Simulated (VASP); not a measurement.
Input of a VASP 6.6.1 run:

File INCAR:

```
  PREC = Accurate
  ENCUT = 520
  EDIFF = 1E-7
  ISMEAR = 0
  SIGMA = 0.03
  LREAL = False
  LASPH = True
  NELM = 80
  ALGO = Normal
  ISIF = 2
  LWAVE = False
  LCHARG = False
  GGA = PE
  IVDW = 12
  NBANDS = 28
```

KPOINTS

```
regular mesh
0
Gamma
  8 8 6
```

POSCAR

```
SnSe
1.0
    4.2220108060      0.0000000000      0.0000000000
    0.0000000000      4.2220108060      0.0000000000
    0.0000000000      0.0000000000      6.2577000000
Sn Se
2 2
Direct
    0.5000000000      0.0000000000      0.2500887432
    0.0000000000      0.5000000000      0.7499112568
    0.5000000000      0.0000000000      0.7499352227
    0.0000000000      0.5000000000      0.2500647773
```

Potentials or basis: VASP PAW PBE potentials, release 64 (Sn_d, Se).

Launch:

```bash
$ cat potpaw_PBE.64/Sn_d/POTCAR potpaw_PBE.64/Se/POTCAR > POTCAR
$ mpirun -np 1 vasp_std > vasp.out
```

Q: What does it give for the band gap on the k mesh?

A: 0.34 eV.

Q: Estimate the dispersion energy per atom.

A: -0.345 eV.

Q: What does it give for the pressure?

A: -1.9 GPa.

Stress tensor (GPa, compression positive):
```
-0.28  0.00  0.00
 0.00 -0.28  0.00
 0.00  0.00 -5.03
```

Caveat: semilocal functionals underestimate gaps, and a narrow one can read as zero; spin-orbit coupling is left out, which moves the levels of the heavy elements. A k mesh can miss the band edges.

Time and hardware: the PBE+D3(BJ) single point behind this (4 atoms in its input) took 3.4 min of wall time on one MPI rank of virtual AMD Turin. The host was shared, so the time is rough.
